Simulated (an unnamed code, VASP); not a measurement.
One calculation of KMgF3, two programs

```
K Mg F
1.0
     3.98024    0.00000    0.00000
     0.00000    3.98024    0.00000
     0.00000    0.00000    3.98024
K Mg F
1 1 3
Direct
  0.00000 0.00000 0.00000
  0.50000 0.50000 0.50000
  0.50000 0.50000 0.00000
  0.50000 0.00000 0.50000
  0.00000 0.50000 0.50000
```

Alike in both runs: task single point; functional r2SCAN; k mesh 6 × 6 × 6; no spin polarisation.

|  | VASP | unnamed code |
| --- | --- | --- |
| version | VASP 6.6.1 | unnamed code |
| potentials or method | VASP PAW PBE potentials, release 64 (K_sv, Mg, F) | plane waves, PAW |
| plane-wave cutoff (eV) | 520 | 500 |
| occupations | gaussian, width 0.01 eV | fixed |
| valence electrons in the cell | 32 | 40 |

The unnamed code gave:

* gap on the k mesh at the Fermi level (eV): 8.30
* pressure (GPa): 0.0

Problem. Which values does VASP return?

Solution. gap on the k mesh at the Fermi level (eV): 8.28; pressure (GPa): -0.6.

VASP's potentials were made for PBE, not for r2SCAN. VASP's potentials hold 32 valence electrons a cell and the unnamed code's 40, so a difference there can come from the potentials and not from the codes.

Run times:

|  | VASP | unnamed code |
| --- | --- | --- |
| wall time | not given | 1.5 s |
| run on | 1 core | 4 threads |
| processor | Intel Xeon Platinum 8488C (Sapphire Rapids) | Arm Neoverse V2 |
| launch command | `mpirun -np 1 vasp_std > vasp.out` | `dft run input.yaml --threads 4 --pin off --max-ram 7372MiB --backend cpu --events-out ev --progress --plain --runs-dir out` |

Each run was timed once on a host shared with other jobs, which can slow it. A run may also have computed things that aren't shown. The unnamed code was a development build. These times show the scale of the cost.
